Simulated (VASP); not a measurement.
LiTmH4: single point with PBE

Crystal: LiTmH4.

```
Li Tm H
1.0
     0.00000    2.91967    2.91967
     2.91967    0.00000    2.91967
     2.91967    2.91967    0.00000
Li Tm H
1 1 4
Cartesian
  0.0000 0.0000 0.0000
  4.3795 4.3795 4.3795
  2.2005 3.6388 3.6388
  2.2005 2.2005 2.2005
  3.6388 2.2005 3.6388
  3.6388 3.6388 2.2005
```

```
Program                : VASP 6.6.1
Task                   : single point
Functional             : PBE
Potentials or basis    : VASP PAW PBE potentials, release 64 (Li_sv, Tm, H)
Cutoff                 : 750 eV
k mesh                 : 3 × 3 × 3
Occupations            : gaussian, width 0.15 eV
Spin                   : no spin polarisation
Dipole correction      : no
Further INCAR settings : ALGO = Normal; EDIFF = 1e-06; NBANDS = 24
```

```
Pressure               : 0.3 GPa
Largest force          : 0.012 eV/Å
Band gap on the k mesh : zero (band 15 reaches 1.88 eV, above the bottom of band 16 at 1.54 eV)
```

Forces in eV/Å, atoms in the order of the input:
```
Li   0.000  0.000  0.000
Tm   0.000  0.000  0.000
H   -0.007  0.007  0.007
H   -0.007 -0.007 -0.007
H    0.007 -0.007  0.007
H    0.007  0.007 -0.007
```

Levels at points of the mesh, in eV from the Fermi level:
```csv
k point,band 11,band 12,band 13,band 14,band 15,band 16,band 17,band 18,band 19,band 20
"(0.00, 0.00, 0.00)",-0.20,-0.20,-0.20,-0.01,-0.01,-0.01,3.67,3.67,3.67,3.97
```

Wall time 39 s on 1 thread of Intel(R) Xeon(R) Platinum 8488C (Sapphire Rapids), on a shared host, peak memory 0.25 GiB.

Caveat: the k points lie up to 0.62 Å⁻¹ apart; spin-orbit coupling is left out, which moves the levels of the heavy elements; without U or exact exchange the f levels are misplaced, which can close gaps and shift moments and volumes. Spin polarisation is off, so any magnetic state and its effect on volume and gap are missing.
